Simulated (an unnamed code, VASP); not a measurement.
# One calculation of SiGe, two programs

INCAR

```
ALGO = Normal
DIPOL = 0.5 0.5 0.366
EDIFF = 1E-6
ENCUT = 410
GGA = PE
GGA_COMPAT = False
IDIPOL = 3
ISIF = 2
ISMEAR = 0
IVDW = 12
LASPH = True
LCHARG = False
LDIPOL = True
LREAL = False
LWAVE = False
NBANDS = 26
NELM = 120
NELMDL = -8
PREC = Accurate
SIGMA = 0.1
```

The input KPOINTS:

```
k-points
0
Gamma
  9 9 1
```

File POSCAR:

```
SiGe
1.0
    3.9205605378      0.0000000000      0.0000000000
   -1.9602802689      3.3953050228      0.0000000000
    0.0000000000      0.0000000000     18.6764415326
Si Ge
2 2
Direct
    0.3333333333      0.6666666667      0.2724405909
    0.0000000000      1.0000000000      0.4913377913
    0.6666666667      0.3333333333      0.2409452567
    0.3333333333      0.6666666667      0.4598424572
```

Input for the unnamed code:

```yaml
crystal:
  lattice:
    - [3.9205605378, 0.0, 0.0]
    - [-1.9602802689, 3.3953050228, 0.0]
    - [0.0, 0.0, 18.6764415326]
  atoms:
    - { symbol: Si, position: [0.3333333333, 0.6666666667, 0.2724405909] }
    - { symbol: Ge, position: [0.6666666667, 0.3333333333, 0.2409452567] }
    - { symbol: Si, position: [0.0, 1.0, 0.4913377913] }
    - { symbol: Ge, position: [0.3333333333, 0.6666666667, 0.4598424572] }
basis:
  ecutwfc: 420
kpoints:
  mp_grid: { grid: [9, 9, 1] }
hamiltonian:
  xc: pbe
  dispersion: d3bj
scf:
  occupations: { method: gaussian, width: 0.1 }
output:
  forces: true
  eigenvalues: true
efield:
  axis: 3
  dipole_correction: true
  ramp_width: 0.04
```

Alike in both runs: task single point; functional PBE; dispersion D3(BJ); k mesh 9 × 9 × 1; occupations gaussian, width 0.1 eV; no spin polarisation.

|  | VASP | unnamed code |
| --- | --- | --- |
| version | VASP 6.6.1 | unnamed code |
| potentials or method | VASP PAW PBE potentials, release 64 (Si, Ge_d), cutoff 410 eV | scalar-relativistic, plane waves, PAW |
| valence electrons in the cell | 36 | 36 |

VASP gave:

```
gap on the k mesh at the Fermi level (eV) : 0.02
least direct gap on the mesh (eV)         : 0.02
rms of the force components (eV/Å)        : 0.177
```

**Question.** What did the unnamed code give for the same quantities?

**Answer.** gap on the k mesh at the Fermi level (eV): 0.02; least direct gap on the mesh (eV): 0.02; rms of the force components (eV/Å): 0.181.

How long it took:

|  | unnamed code | VASP |
| --- | --- | --- |
| wall time | 5.1 s | not given |
| run on | 1 thread | 1 core |
| processor | Arm Neoverse V1 | Intel Xeon Platinum 8488C (Sapphire Rapids) |
| launch command | `dft run input.yaml --threads 1 --pin off --max-ram 3072MiB --backend cpu --events-out ev --progress --plain --runs-dir out` | `mpirun -np 1 vasp_std > vasp.out` |

Each time is that of a single run on a shared host, so it is rough. A run may also have computed things that aren't shown. The unnamed code was a development build. These times show the scale of the cost.
